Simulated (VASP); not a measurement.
# PbC: relaxation of cell and atoms with PBE

Crystal: PbC.

```xyz
2
Lattice="0.0000 3.0795 3.0795 3.0795 0.0000 3.0795 3.0795 3.0795 0.0000" Properties=species:S:1:pos:R:3 pbc="T T T"
Pb    4.6192    4.6192    4.6192
C     0.0000    0.0000    0.0000
```

The cell was generated, and may not be a known phase.

```json
{
 "Program": "VASP 6.6.1",
 "Task": "relaxation of cell and atoms",
 "Functional": "PBE",
 "Potentials or basis": "VASP PAW PBE potentials, release 64 (Pb_d, C)",
 "Cutoff": "600 eV",
 "k mesh": "6 × 6 × 6",
 "Occupations": "gaussian, width 0.2 eV",
 "Spin": "no spin polarisation",
 "Dipole correction": "no",
 "Further INCAR settings": "ALGO = Normal; EDIFF = 1e-07; IBRION = 2; EDIFFG = -0.08; NSW = 36; ISIF = 3"
}
```

```json
{
 "Relaxed volume": "19.06 Å³/atom",
 "Relaxed cell": "a = 3.778 Å, b = 3.778 Å, c = 3.778 Å, α = 60.00°, β = 60.00°, γ = 60.00°",
 "Space group after relaxing (to 0.1 Å)": "F-43m (No. 216)",
 "Energy gained by relaxing": "569.5 meV/atom",
 "Ionic steps": "3",
 "Pressure after relaxing": "0.2 GPa",
 "Band gap on the k mesh": "zero (filled and empty bands touch)"
}
```

The path:
| step | energy change (eV) | largest force (eV/Å) | pressure (GPa) | volume (Å³) |
| --- | --- | --- | --- | --- |
| 1 | 0.0000 | 0.0000 | -11.93 | 58.41 |
| 2 | -1.0636 | 0.0000 | -6.01 | 41.89 |
| 3 | -1.1390 | 0.0000 | 0.22 | 38.12 |

Final structure:
```
CELL_PARAMETERS angstrom
0.00000 2.67121 2.67121
2.67121 0.00000 2.67121
2.67121 2.67121 0.00000
ATOMIC_POSITIONS crystal
Pb 0.75000 0.75000 0.75000
C 0.00000 0.00000 0.00000
```

Levels at points of the mesh, in eV from the Fermi level:
```tsv
k point	band 7	band 8	band 9	band 10	band 11	band 12
(0.00, 0.00, 0.00)	-1.51	-0.06	-0.06	-0.06	5.33	5.33
(0.50, 0.00, 0.00)	-7.78	-1.23	-1.23	0.35	5.78	6.13
(0.50, 0.50, 0.00)	-8.46	-2.89	-2.89	1.44	2.19	7.92
```

Wall time 46 s on 1 thread of Intel(R) Xeon(R) Processor (Emerald Rapids), on a shared host, peak memory 0.22 GiB.

Caveat: the volume moved by over 15 % at a fixed basis, so the end points are rough; spin-orbit coupling is left out, which moves the levels of the heavy elements.
